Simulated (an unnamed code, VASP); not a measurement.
Two plane-wave programs on AlRu

The input INCAR:

```
  PREC = Accurate
  ENCUT = 600
  EDIFF = 1E-7
  ISMEAR = 0
  SIGMA = 0.1
  LREAL = F
  LASPH = T
  NELM = 60
  ALGO = Normal
  ISIF = 3
  LWAVE = F
  LCHARG = F
  GGA = PE
  IBRION = 2
  NSW = 90
  EDIFFG = -0.04
```

Contents of KPOINTS:

```
Automatic mesh
0
Gamma
  6 6 6
```

Contents of POSCAR:

```
AlRu
1.0
    3.0281543100      0.0000000000      0.0000000000
   -1.5140771500      2.6224585600      0.0000000000
    0.0000000000      0.0000000000      2.9553286300
Al Ru
1 1
Direct
    0.0000000000      0.0000000000      0.0000000000
    0.6666666700      0.3333333300      0.5000000000
```

Input for the unnamed code:

```yaml
crystal:
  lattice:
    - [3.02815431, 0.0, 0.0]
    - [-1.51407715, 2.62245856, 0.0]
    - [0.0, 0.0, 2.95532863]
  atoms:
    - { symbol: Al, position: [0.0, 0.0, 0.0] }
    - { symbol: Ru, position: [0.66666667, 0.33333333, 0.5] }
basis:
  ecutwfc: 420
kpoints:
  mp_grid: { grid: [6, 6, 6] }
hamiltonian:
  xc: pbe
scf:
  occupations: { method: gaussian, width: 0.1 }
  lower_state_search: "off"
output:
  forces: true
  stress: true
  eigenvalues: true
relax:
  adjacent_minimum: "off"
  f_tol: 0.04
  max_steps: 70
  cell: { stress_tol: 0.4 }
```

Change from the starting cell: species swapped into the WC type (P-6m2, No. 187).

Alike in both runs: task relaxation of cell and atoms; functional PBE; k mesh 6 × 6 × 6; occupations gaussian, width 0.1 eV; no spin polarisation.

|  | VASP | unnamed code |
| --- | --- | --- |
| version | VASP 6.6.1 | unnamed code |
| potentials or method | VASP PAW PBE potentials, release 64 (Al, Ru_pv), cutoff 600 eV | scalar-relativistic, plane waves, PAW |
| valence electrons in the cell | 17 | 19 |

```csv
,VASP,unnamed code,unnamed code less VASP
"gap on the k mesh at the Fermi level, each at its own relaxed structure (eV)",none,none,-
relaxed volume (Å³/atom),14.13,14.15,+0.012
relaxed cell length with the largest relative difference (Å),2.897,2.899,+0.0023
```

A gap of «none» marks a metal or a gap that the smearing closes. VASP's potentials hold 17 valence electrons a cell and the unnamed code's 19, so a difference there can come from the potentials and not from the codes.

The k mesh is coarse, so the values compare programs but aren't converged. Noted on VASP's run: the volume moved by over 15 %.

Time and hardware:

- unnamed code: 23 s of wall time on 1 thread of an Intel Xeon Platinum 8259CL (Skylake/Cascade Lake), started by `dft run input.yaml --threads 1 --pin off --max-ram 2560MiB --backend cpu --events-out ev --progress --plain --runs-dir out`.

Each run was timed once on a shared host, so it is rough. The unnamed code's time covers its whole relaxation, of 17 steps. The unnamed code was a development build.
